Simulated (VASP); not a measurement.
# MgSe (I-4m2) in VASP: G0W0 quasiparticle levels with PBE

Aim: the G0W0 quasiparticle levels of MgSe with PBE.

Program: VASP 6.6.1. These are calculated values, not measurements. Logs are shortened: lines on timing, memory, paths and dates and some standing lists are left out, and cuts for length are marked.

### Step 1. The cell of the first run

It takes space group I-4m2 (No. 119, tetragonal). The conventional cell has a = 4.121 Å, b = 4.121 Å, c = 6.103 Å, α = 90.00°, β = 90.00°, γ = 90.00°. Within 3.4 Å of Mg (site symmetry -4m2) lie 4 Se at 2.56 Å. Within 3.4 Å of Se (site symmetry -4m2) lie 4 Mg at 2.56 Å.

### Step 2. G0W0 quasiparticle levels, PBE

POSCAR

```
MgSe
1.0
    0.0000000000      2.9140706565      3.0513214514
    2.9140706565      0.0000000000      3.0513214514
    2.9140706565      2.9140706565      0.0000000000
Mg Se
1 1
Direct
    0.0000000000      0.0000000000      0.0000000000
    0.2500000000      0.2500000000      0.2500000000
```

INCAR.step1

```
SYSTEM = MgSe
  PREC = Accurate
  ENCUT = 500
  EDIFF = 1E-8
  ISMEAR = 0
  SIGMA = 0.01
  LREAL = .False.
  LASPH = .True.
  NELM = 80
  ALGO = Normal
  LWAVE = .True.
  LCHARG = .False.
  GGA = PE
```

INCAR.step2

```
SYSTEM = MgSe
  PREC = Accurate
  ENCUT = 500
  EDIFF = 1E-8
  ISMEAR = 0
  SIGMA = 0.01
  LREAL = .False.
  LASPH = .True.
  NELM = 1
  ALGO = Exact
  LWAVE = .True.
  LCHARG = .False.
  GGA = PE
  NBANDS = 220
  LOPTICS = .True.
  ISTART = 1
```

INCAR.step3

```
SYSTEM = MgSe
  PREC = Accurate
  ENCUT = 500
  EDIFF = 1E-8
  ISMEAR = 0
  SIGMA = 0.01
  LREAL = .False.
  LASPH = .True.
  ALGO = EVGW0
  LWAVE = .False.
  LCHARG = .False.
  GGA = PE
  NELMGW = 1
  NBANDS = 220
  ENCUTGW = 150.0
  NOMEGA = 96
  PRECFOCK = Fast
  ISTART = 1
  NBANDSGW = 12
  OMEGAMAX = 30
```

KPOINTS

```
Automatic mesh
0
Gamma
  4 4 4
  0 0 0
```

Potentials or basis: VASP PAW PBE potentials, release 64 (Mg_GW, Se_GW).

Started as:

```sh
$ cat potpaw_PBE.64/Mg_GW/POTCAR potpaw_PBE.64/Se_GW/POTCAR > POTCAR
$ cp INCAR.step1 INCAR
$ mpirun -np 1 vasp_std > vasp.out
$ cp INCAR.step2 INCAR
$ mpirun -np 1 vasp_std > vasp.out
$ cp INCAR.step3 INCAR
$ mpirun -np 1 vasp_std > vasp.out
```

OUTCAR:

```text
SYSTEM = MgSe
   PREC = Accurate
   ENCUT = 500
   EDIFF = 1E-8
   ISMEAR = 0
   LREAL = .False.
   LASPH = .True.
   GGA = PE
   NELMGW = 1
   ENCUTGW = 150.0
   PRECFOCK = Fast
   ISTART = 1

 ion  position               nearest neighbor table
   1  0.000  0.000  0.000-   2 2.56   2 2.56   2 2.56   2 2.56
   2  0.250  0.250  0.250-   1 2.56   1 2.56   1 2.56   1 2.56

  LATTYP: Found a body centered tetragonal cell.
 ALAT       =     4.1211182441
 C/A-ratio  =     1.4808220831

  Lattice vectors:

 A1 = (  -2.9140706565,   0.0000000000,   3.0513214514)
 A2 = (   2.9140706565,   0.0000000000,   3.0513214514)
 A3 = (   0.0000000000,   2.9140706565,  -3.0513214514)

Analysis of symmetry for initial positions (statically):
=====================================================================
 Subroutine PRICEL returns:
 Original cell was already a primitive cell.

 Routine SETGRP: Setting up the symmetry group for a
 body centered tetragonal supercell.

 Subroutine GETGRP returns: Found  8 space group operations
 (whereof  8 operations were pure point group operations)
 out of a pool of 16 trial point group operations.

The static configuration has the point symmetry D_2d.

Analysis of symmetry for dynamics (positions and initial velocities):
=====================================================================
 Subroutine PRICEL returns:
 Original cell was already a primitive cell.

 Routine SETGRP: Setting up the symmetry group for a
 body centered tetragonal supercell.

 Subroutine GETGRP returns: Found  8 space group operations
 (whereof  8 operations were pure point group operations)
 out of a pool of 16 trial point group operations.

The dynamic configuration has the point symmetry D_2d.

 Subroutine INISYM returns: Found  8 space group operations
 (whereof  8 operations are pure point group operations),
 and found     1 'primitive' translations

----------------------------------------------------------------------------------------

[... 79 lines left out ...]
   NELM   =     60;   NELMIN=  2; NELMDL=  0     # of ELM steps
   EDIFF  = 0.1E-07   stopping-criterion for ELM
   LREAL  =      F    real-space projection
   EDIFFG = 0.1E-06   stopping-criterion for IOM
   NSW    =      0    number of steps for IOM
   IBRION =     -1    ionic relax: 0-MD 1-quasi-New 2-CG
   NFREE  =      0    steps in history (QN), initial steepest desc. (CG)
   ISIF   =      0    stress and relaxation
   ISYM   =      3    0-nonsym 1-usesym 2-fastsym
   POTIM  = 0.5000    time-step for ionic-motion
   TEBEG  =    0.0;   TEEND  =   0.0 temperature during run
   PSTRESS=    0.0 pullay stress
   NELECT =       8.0000    total number of electrons
   NUPDOWN=      -1.0000    fix difference up-down
   EMIN   =  10.00;   EMAX   =-10.00  energy-range for DOS
   EFERMI =   0.00;   METHOD = LEGACY
   ISMEAR =     0;   SIGMA  =   0.01  broadening in eV -4-tet -1-fermi 0-gaus
   EFERMI_NEDOS =   21; number of points for ismear=-14 and -15
   IALGO  =     38    algorithm
   IMIX   =      4    mixing-type and parameters
     AMIX     =   0.40;   BMIX     =  1.00
     AMIX_MAG =   1.60;   BMIX_MAG =  1.00
  volume/ion in A,a.u.               =      25.91       174.86
  Fermi-wavevector in a.u.,A,eV,Ry     =   0.878211  1.659578 10.493551  0.771254
  Thomas-Fermi vector in A             =   1.998266
   LORBIT       =      0    0 simple, 1 ext, 2 COOP (PROOUT), +10 PAW based schemes
   GGA     = PE    functional components
   LHFCALC =     T    Hartree Fock is set to
   PRECFOCK=fast      Normal, Fast or Accurate (Low or Medium for compatibility)
   ENCUT4O =  -1.0   cutoff for four orbital integrals eV
   NKREDX  =     1    reduce k-point grid by
   NKREDY  =     1    reduce k-point grid by
   NKREDZ  =     1    reduce k-point grid by
   AEXX    =    1.0000 exact exchange contribution
   HFSCREEN=    0.0000 screening length (either q_TF or 0.3 A-1)
   HFSCREENC=   0.0000 screening length for correlation (either q_TF or 0.3 A-1)
   ENCUTFOCK=  -1.0 apply spherical cutoff to Coloumb kernel
   IVDW    =     0    specifies the selected vdW correction
   LEPSILON=     F    determine dielectric tensor
   LRPA    =     F    only Hartree local field effects (RPA)
   LRPAFORCE           =     F    calculate RPA forces
   ENCUTGW             = 150.0    cutoff for response function in eV
   ENCUTGWSOFT         = 120.0    soft cutoff for Coulomb kernel in GW response function in eV
   ENCUTLF             =  -1.0    cutoff for local field effects
   NELMGW              =     1    number of iterations in solving QP/BSE equation
   NELMHF              =     1    number of iterations in the inner HF iteration
   NKREDLFX            =     1    NKREDLFY  =   1   NKREDLFZ  =   1
 non-spin polarized calculation
 Gauss-broadening in eV      SIGMA  =   0.01
  energy-cutoff  :      500.00
  volume of cell :       51.82
 maximum number of plane-waves:      1339
 NGX is ok and might be reduce to    32
  NGX = 18; NGY = 18; NGZ = 18
   NGX = 15   NGY = 15   NGZ = 15
 maximum number of plane-waves:       226
 NGX is ok and might be reduce to    18

 QP shifts <psi_nk| G(iteration)W_0 |psi_nk>: iteration 1
 for sc-GW calculations column KS-energies equals QP-energies in previous step
 and V_xc(KS)=  KS-energies - (<T + V_ion + V_H > + <T+V_H+V_ion>^1  + <V_x>^1)

 k-point   1 :       0.0000    0.0000    0.0000
  band No.  KS-energies  QP-energies   sigma(KS)   V_xc(KS)     V^pw_x(r,r')   Z            occupation Imag(sigma)

      1     -10.8740     -11.8099     -13.6010     -12.2548     -19.7184       0.6952       2.0000       1.3165
      2       0.6809      -0.4526     -13.3409     -11.8573     -14.7796       0.7640       2.0000       0.0608
      3       0.8207      -0.3128     -13.3424     -11.8607     -14.7777       0.7650       2.0000       0.0602
      4       0.8207      -0.3128     -13.3424     -11.8607     -14.7777       0.7650       2.0000       0.0602
      5       3.4499       3.8641      -7.4999      -8.0207      -4.1685       0.7952       0.0000      -0.0870
      6       7.9010       8.4126      -7.5245      -8.1855      -3.5461       0.7739       0.0000      -0.1186
      7       7.9254       8.4388      -7.4496      -8.1145      -3.4598       0.7722       0.0000      -0.1210
      8       7.9254       8.4388      -7.4496      -8.1145      -3.4598       0.7722       0.0000      -0.1210
      9      10.6626      11.1585      -7.7826      -8.4334      -3.4095       0.7621       0.0000      -0.1759
     10      11.4806      11.9831      -7.8946      -8.5591      -3.3786       0.7562       0.0000      -0.2077
     11      12.5195      12.7704      -6.3770      -6.7107      -1.5458       0.7520       0.0000      -0.3192
     12      12.6947      12.7698      -6.4497      -6.5486      -1.5455       0.7596       0.0000      -0.4237
[... 180 lines left out ...]
      1     -10.0794     -10.8417     -14.0541     -12.9512     -20.0073       0.6912       2.0000       1.1545
      2      -1.7110      -2.9260     -11.8855     -10.2357     -14.0216       0.7364       2.0000       0.1158
      3      -1.1424      -2.4070     -12.0902     -10.3932     -14.0304       0.7452       2.0000       0.0983
      4      -0.6567      -1.8676     -12.1652     -10.5568     -13.8695       0.7528       2.0000       0.0807
      5       5.7903       6.0153      -7.3562      -7.6428      -3.7921       0.7850       0.0000      -0.1023
      6       7.7945       8.4505      -8.4412      -9.2986      -4.3998       0.7652       0.0000      -0.1283
      7       8.0084       8.4254      -7.0308      -7.5757      -2.8355       0.7654       0.0000      -0.1417
      8       8.2787       8.6076      -7.4414      -7.8650      -3.5103       0.7765       0.0000      -0.1231
      9      12.6844      13.0767      -8.0887      -8.6303      -2.7801       0.7243       0.0000      -0.4111
     10      14.0032      14.2671      -7.9525      -8.3088      -2.6738       0.7406       0.0000      -0.4961
     11      14.7986      15.4087      -9.1454      -9.9589      -3.8459       0.7500       0.0000      -0.4905
     12      15.6079      16.2253      -8.5650      -9.3678      -3.2650       0.7690       0.0000      -0.6110
```

Run time: 7.4 min. Hardware: 1 thread of AMD EPYC 7R13 (Zen 3), shared host; peak memory 0.67 GiB.

What came out:

```
Quasiparticle gap                                   : 4.18 eV
Least direct quasiparticle gap                      : 4.18 eV
Band gap of the starting levels on the mesh         : 2.63 eV
Least direct gap of the starting levels on the mesh : 2.63 eV
```

Caveat: the k points lie up to 0.46 Å⁻¹ apart; bands, screening cutoff and mesh are small and nothing is extrapolated, so the quasiparticle values aren't converged; the structure was generated, so it needn't be the stable form of MgSe.
